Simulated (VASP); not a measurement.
# TaS2 in VASP: single point with PBE+D4

Aim: the single point of TaS2 with PBE+D4.

Everything below comes from runs of VASP 6.6.1. Logs are shortened: lines on timing, memory, paths and dates and some standing lists are left out, and cuts for length are marked.

## 1. The cell of the first run

The cell holds a slab with vacuum, 3 atoms: a = 3.306 Å, b = 3.306 Å, c = 25.920 Å, α = 90.00°, β = 90.00°, γ = 120.00°.

## 2. Single point, PBE+D4

The input, INCAR:

```
PREC = Accurate
ENCUT = 400
EDIFF = 1E-6
ISMEAR = 0
SIGMA = 0.04
LREAL = F
LASPH = T
NELM = 120
ALGO = Normal
ISIF = 2
LWAVE = F
LCHARG = T
LDIPOL = T
IDIPOL = 3
DIPOL = 0.5 0.5 0.357
GGA = PE
IVDW = 13
LELF = T
LVHAR = T
LVACPOTAV = T
NBANDS = 18
GGA_COMPAT = F
NELMDL = -8
```

The input, KPOINTS:

```
Automatic mesh
0
Gamma
  12 12 1
```

The input, POSCAR:

```
TaS2
1.0
    3.3061144811      0.0000000000      0.0000000000
   -1.6530572405      2.8631791284      0.0000000000
    0.0000000000      0.0000000000     25.9200000000
S Ta
2 1
Direct
    0.6666666667      0.3333333333      0.2960710724
    0.6666666667      0.3333333333      0.4170842402
    0.3333333333      0.6666666667      0.3565766894
```

Potentials or basis: VASP PAW PBE potentials, release 64 (S, Ta_pv).

Command:

```
cat potpaw_PBE.64/S/POTCAR potpaw_PBE.64/Ta_pv/POTCAR > POTCAR
mpirun -np 1 vasp_std > vasp.out
```

OUTCAR:

```text
PREC = Accurate
   ENCUT = 400
   EDIFF = 1E-6
   ISMEAR = 0
   LREAL = F
   LASPH = T
   NELM = 120
   ISIF = 2
   GGA = PE
   IVDW = 13
   NELMDL = -8

 ion  position               nearest neighbor table
   1  0.667  0.333  0.296-   3 2.47   3 2.47   3 2.47
   2  0.667  0.333  0.417-   3 2.47   3 2.47   3 2.47
   3  0.333  0.667  0.357-   1 2.47   1 2.47   1 2.47   2 2.47   2 2.47   2 2.47

  LATTYP: Found a hexagonal cell.
 ALAT       =     3.3061144811
 C/A-ratio  =     7.8400188947

  Lattice vectors:

 A1 = (   3.3061144811,   0.0000000000,   0.0000000000)
 A2 = (  -1.6530572405,   2.8631791284,   0.0000000000)
 A3 = (   0.0000000000,   0.0000000000,  25.9200000000)

Analysis of symmetry for initial positions (statically):
=====================================================================
 Subroutine PRICEL returns:
 Original cell was already a primitive cell.

 Routine SETGRP: Setting up the symmetry group for a
 hexagonal supercell.

 Subroutine GETGRP returns: Found 12 space group operations
 (whereof  6 operations were pure point group operations)
 out of a pool of 24 trial point group operations.

The static configuration has the point symmetry C_3v.
 The point group associated with its full space group is D_3h.

Analysis of symmetry for dynamics (positions and initial velocities):
=====================================================================
 Subroutine PRICEL returns:
 Original cell was already a primitive cell.

 Routine SETGRP: Setting up the symmetry group for a
 hexagonal supercell.

 Subroutine GETGRP returns: Found 12 space group operations
 (whereof  6 operations were pure point group operations)
 out of a pool of 24 trial point group operations.

The dynamic configuration has the point symmetry C_3v.
 The point group associated with its full space group is D_3h.

 Subroutine INISYM returns: Found 12 space group operations
 (whereof  6 operations are pure point group operations),
 and found     1 'primitive' translations

----------------------------------------------------------------------------------------

                                     Primitive cell

  volume of cell :     245.3587

  direct lattice vectors                    reciprocal lattice vectors
     3.306114481  0.000000000  0.000000000     0.302469865  0.174631058  0.000000000
    -1.653057240  2.863179128  0.000000000     0.000000000  0.349262116  0.000000000
     0.000000000  0.000000000 25.920000000     0.000000000  0.000000000  0.038580247

  length of vectors
     3.306114481  3.306114481 25.920000000     0.349262116  0.349262116  0.038580247

  position of ions in fractional coordinates (direct lattice)
     0.666666667  0.333333333  0.296071072
     0.666666667  0.333333333  0.417084240
     0.333333333  0.666666667  0.356576689

  ion indices of the primitive-cell ions
   primitive index   ion index
                 1           1
                 2           2
                 3           3

----------------------------------------------------------------------------------------

 KPOINTS: Automatic mesh

Automatic generation of k-mesh.
 Grid dimensions read from file:
 generate k-points for:   12   12    1

 Generating k-lattice:

  Cartesian coordinates                     Fractional coordinates (reciprocal lattice)
     0.025205822  0.014552588  0.000000000     0.083333333  0.000000000  0.000000000
     0.000000000  0.029105176  0.000000000     0.000000000  0.083333333  0.000000000
     0.000000000  0.000000000  0.038580247     0.000000000  0.000000000  1.000000000

  Length of vectors
     0.029105176  0.029105176  0.038580247

  Shift w.r.t. Gamma in fractional coordinates (k-lattice)
     0.000000000  0.000000000  0.000000000

 Subroutine IBZKPT returns following result:
 ===========================================

 Found     19 irreducible k-points:

 Following reciprocal coordinates:
            Coordinates               Weight
  0.000000  0.000000  0.000000      1.000000
  0.083333 -0.000000  0.000000      6.000000
  0.166667 -0.000000  0.000000      6.000000
  0.250000 -0.000000  0.000000      6.000000
  0.333333 -0.000000  0.000000      6.000000
  0.416667 -0.000000  0.000000      6.000000
[... 11 lines left out ...]
  0.333333  0.250000  0.000000     12.000000
  0.333333  0.333333  0.000000      2.000000
   k-points           NKPTS =     19   k-points in BZ     NKDIM =     19   number of bands    NBANDS=     18
   number of dos      NEDOS =    301   number of ions     NIONS =      3
   total plane-waves  NPLWV = 103680
   dimension x,y,z NGX =    24 NGY =   24 NGZ =  180
   dimension x,y,z NGXF=    48 NGYF=   48 NGZF=  360
   ions per type =               2   1
   NGX,Y,Z   is equivalent  to a cutoff of  12.07, 12.07, 11.54 a.u.
   NGXF,Y,Z  is equivalent  to a cutoff of  24.14, 24.14, 23.09 a.u.
 SYSTEM =  unknown system
   PREC   = accura    normal or accurate (medium, high low for compatibility)
   ISTART =      0    job   : 0-new  1-cont  2-samecut
   ICHARG =      2    charge: 1-file 2-atom 10-const
   ISPIN  =      1    spin polarized calculation?
   LNONCOLLINEAR =      F non collinear calculations
   LSORBIT =      F    spin-orbit coupling
   LASPH  =      T    aspherical Exc in radial PAW
   ENCUT  =  400.0 eV  29.40 Ry    5.42 a.u.   5.39  5.39 42.27*2*pi/ulx,y,z
   NELM   =    120;   NELMIN=  2; NELMDL= -8     # of ELM steps
   EDIFF  = 0.1E-05   stopping-criterion for ELM
   LREAL  =      F    real-space projection
   EDIFFG = 0.1E-04   stopping-criterion for IOM
   NSW    =      0    number of steps for IOM
   IBRION =     -1    ionic relax: 0-MD 1-quasi-New 2-CG
   NFREE  =      0    steps in history (QN), initial steepest desc. (CG)
   ISIF   =      2    stress and relaxation
   ISYM   =      2    0-nonsym 1-usesym 2-fastsym
   POTIM  = 0.5000    time-step for ionic-motion
   TEBEG  =    0.0;   TEEND  =   0.0 temperature during run
   PSTRESS=    0.0 pullay stress
   NELECT =      23.0000    total number of electrons
   NUPDOWN=      -1.0000    fix difference up-down
   EMIN   =  10.00;   EMAX   =-10.00  energy-range for DOS
   EFERMI =   0.00;   METHOD = LEGACY
   ISMEAR =     0;   SIGMA  =   0.04  broadening in eV -4-tet -1-fermi 0-gaus
   EFERMI_NEDOS =   21; number of points for ismear=-14 and -15
   IALGO  =     38    algorithm
   IMIX   =      4    mixing-type and parameters
     AMIX     =   0.40;   BMIX     =  1.00
     AMIX_MAG =   1.60;   BMIX_MAG =  1.00
  volume/ion in A,a.u.               =      81.79       551.92
  Fermi-wavevector in a.u.,A,eV,Ry     =   0.743676  1.405343  7.524752  0.553054
  Thomas-Fermi vector in A             =   1.838848
   LORBIT       =      0    0 simple, 1 ext, 2 COOP (PROOUT), +10 PAW based schemes
   GGA     = PE    functional components
   LHFCALC =     F    Hartree Fock is set to
   AEXX    =    0.0000 exact exchange contribution
   IVDW    =    13    specifies the selected vdW correction
   LEPSILON=     F    determine dielectric tensor
   LRPA    =     F    only Hartree local field effects (RPA)
 non-spin polarized calculation
 Gauss-broadening in eV      SIGMA  =   0.04
  energy-cutoff  :      400.00
  volume of cell :      245.36
 maximum number of plane-waves:      4549
 NGX is ok and might be reduce to    24
   NGX = 11   NGY = 11   NGZ = 85

 number of electron      22.9999994 magnetization

 dipolmoment           0.000000      0.000000     -0.000340 electrons x Angstroem

 Free energy of the ion-electron system (eV)
  ---------------------------------------------------
  ext. energy  EPLUGINS =         0.00000000
  ---------------------------------------------------
  free energy    TOTEN  =       -23.20632888 eV

  energy without entropy =      -23.20499611  energy(sigma->0) =      -23.20566250

 E-fermi :  -3.3906     XC(G=0):  -2.8690

 val. band max:       -3.4453220499   @ k =   0.1667   0.1667   0.0000
 cond. band min:      -3.3894099401   @ k =   0.2500  -0.0000   0.0000
 fundamental gap:      0.0559121098
 Fermi energy:        -3.3906309896

 k-point     1 :       0.0000    0.0000    0.0000
  band No.  band energies     occupation
      1     -37.8840      2.00000
      2     -37.7605      2.00000
      3     -37.7605      2.00000
      4     -17.4618      2.00000
      5     -15.8985      2.00000
      6      -9.0355      2.00000
[... 10 lines left out ...]
     17       1.3667      0.00000
     18       2.2021      0.00000

 k-point     2 :       0.0833   -0.0000    0.0000
  band No.  band energies     occupation
      1     -37.8798      2.00000
      2     -37.7827      2.00000
      3     -37.7656      2.00000
      4     -17.3610      2.00000
      5     -15.8676      2.00000
      6      -8.9126      2.00000
[... 10 lines left out ...]
     17       1.8014      0.00000
     18       2.3331      0.00000

 k-point     3 :       0.1667   -0.0000    0.0000
  band No.  band energies     occupation
      1     -37.8684      2.00000
      2     -37.8431      2.00000
      3     -37.7794      2.00000
      4     -17.0758      2.00000
      5     -15.7805      2.00000
      6      -8.5787      2.00000
[... 10 lines left out ...]
     17       2.5089      0.00000
     18       2.7057      0.00000

 k-point     4 :       0.2500   -0.0000    0.0000
  band No.  band energies     occupation
      1     -37.9244      2.00000
      2     -37.8527      2.00000
      3     -37.7983      2.00000
      4     -16.6583      2.00000
      5     -15.6539      2.00000
      6      -8.2272      2.00000
[... 270 lines left out ...]
      4     -15.6910      2.00000
      5     -15.3476      2.00000
      6      -8.4343      2.00000
[... 10 lines left out ...]
     17       3.7774      0.00000
     18       4.7326      0.00000

 k-point    18 :       0.3333    0.2500    0.0000
  band No.  band energies     occupation
      1     -38.0280      2.00000
      2     -37.9292      2.00000
      3     -37.8155      2.00000
      4     -15.4889      2.00000
      5     -15.2797      2.00000
      6      -8.3922      2.00000
[... 10 lines left out ...]
     17       3.3602      0.00000
     18       4.5686      0.00000

 k-point    19 :       0.3333    0.3333    0.0000
  band No.  band energies     occupation
      1     -38.0039      2.00000
      2     -37.9668      2.00000
      3     -37.8134      2.00000
      4     -15.4155      2.00000
      5     -15.2510      2.00000
      6      -8.3908      2.00000
[... 10 lines left out ...]
     17       3.6835      0.00000
     18       3.9309      0.00000

------------------------ aborting loop because EDIFF is reached ----------------------------------------

  DFT-D4 for vdW energy calculation

  Edisp (eV):   -0.72762

  FORCE on cell =-STRESS in cart. coord.  units (eV):
  Direction    XX          YY          ZZ          XY          YZ          ZX
  --------------------------------------------------------------------------------------
  -------------------------------------------------------------------------------------
  Total       0.31491     0.31491     0.02789     0.00000     0.00000     0.00000
  in kB       2.05633     2.05633     0.18209     0.00000     0.00000     0.00000
  external pressure =        1.43 kB  Pullay stress =        0.00 kB

 VOLUME and BASIS-vectors are now :
 -----------------------------------------------------------------------------
  energy-cutoff  :      400.00
  volume of cell :      245.36
      direct lattice vectors                 reciprocal lattice vectors
     3.306114481  0.000000000  0.000000000     0.302469865  0.174631058  0.000000000
    -1.653057240  2.863179128  0.000000000     0.000000000  0.349262116  0.000000000
     0.000000000  0.000000000 25.920000000     0.000000000  0.000000000  0.038580247

 POSITION                                       TOTAL-FORCE (eV/Angst)
 -----------------------------------------------------------------------------------
      1.65306      0.95439      7.67416         0.000000      0.000000     -0.013964
      1.65306      0.95439     10.81082         0.000000      0.000000      0.013964
     -0.00000      1.90879      9.24247        -0.000000      0.000000     -0.000000
 -----------------------------------------------------------------------------------
    total drift:                               -0.000000      0.000000     -0.047688

  FREE ENERGIE OF THE ION-ELECTRON SYSTEM (eV)
  ---------------------------------------------------
  free  energy   TOTEN  =       -23.9339483865 eV

  energy  without entropy=      -23.9326156156  energy(sigma->0) =      -23.93328200

 vacuum level on the upper side and lower side of the slab         2.495         2.501
```

Wall time 43 s (1 thread of Intel Xeon 6975P-C (Granite Rapids), shared host); peak memory 0.32 GiB.

What came out:

- Free energy: -23.9339 eV
- Largest force: 0.014 eV/Å
- Band gap on the k mesh: zero (an odd number of electrons rules out a gap without spin polarisation)
- Dispersion energy per atom: -0.243 eV

Forces in eV/Å, atoms in the order of the input:
```
S    0.000  0.000 -0.014
S    0.000  0.000  0.014
Ta   0.000  0.000  0.000
```

Caveat: spin-orbit coupling is left out, which moves the levels of the heavy elements.
